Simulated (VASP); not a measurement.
Here is a VASP 6.6.1 calculation.

The input INCAR:

```
  PREC = Accurate
  ENCUT = 600
  EDIFF = 1E-8
  ISMEAR = -1
  SIGMA = 0.05
  LREAL = False
  LASPH = True
  NELM = 200
  ALGO = Normal
  ISIF = 2
  LWAVE = False
  LCHARG = True
  ISPIN = 2
  MAGMOM = 3.7 0
  LORBIT = 11
  LMAXMIX = 4
  LDAU = True
  LDAUTYPE = 2
  LDAUL = 2 -1
  LDAUU = 4.3 0
  LDAUJ = 0 0
  LDAUPRINT = 1
  GGA = PE
  NBANDS = 18
  IBRION = 6
  NFREE = 2
  POTIM = 0.015
  NSW = 1
  GGA_COMPAT = False
```

KPOINTS

```
Automatic mesh
0
Gamma
  6 6 6
```

The input POSCAR:

```
FeO
1.0
    0.0000000000      2.1500000000      2.1500000000
    2.1500000000      0.0000000000      2.1500000000
    2.1500000000      2.1500000000      0.0000000000
Fe O
1 1
Direct
    0.0000000000      0.0000000000      0.0000000000
    0.5000000000      0.5000000000      0.5000000000
```

Potentials or basis: VASP PAW PBE potentials, release 64 (Fe, O).

Command:

```bash
$ cat potpaw_PBE.64/Fe/POTCAR potpaw_PBE.64/O/POTCAR > POTCAR
$ mpirun -np 1 vasp_std > vasp.out
```

Problem. What does it give for the highest phonon frequency at Γ, LO-TO splitting left out?

Solution. 345 cm⁻¹.

Problem. Estimate the site moments.

Solution. Fe +3.83; O +0.20 μB.

Problem. Predict the net moment.

Solution. 4.01 μB per cell.

Phonon frequencies in cm⁻¹ (negative: imaginary):
| q point | frequencies |
| --- | --- |
| (0.000, 0.000, 0.000) | 0 0 0 345 345 345 |

Caveat: the k points lie up to 0.42 Å⁻¹ apart; a cell with one magnetic atom can't hold antiferromagnetic order, which such compounds often take. The state reached can hang on the start; a lower one may exist.

Timing: the PBE+U phonon run behind this needed 1.7 min of wall time on one MPI rank of Intel Xeon (Emerald Rapids). The host was shared with other jobs, which can slow a run.
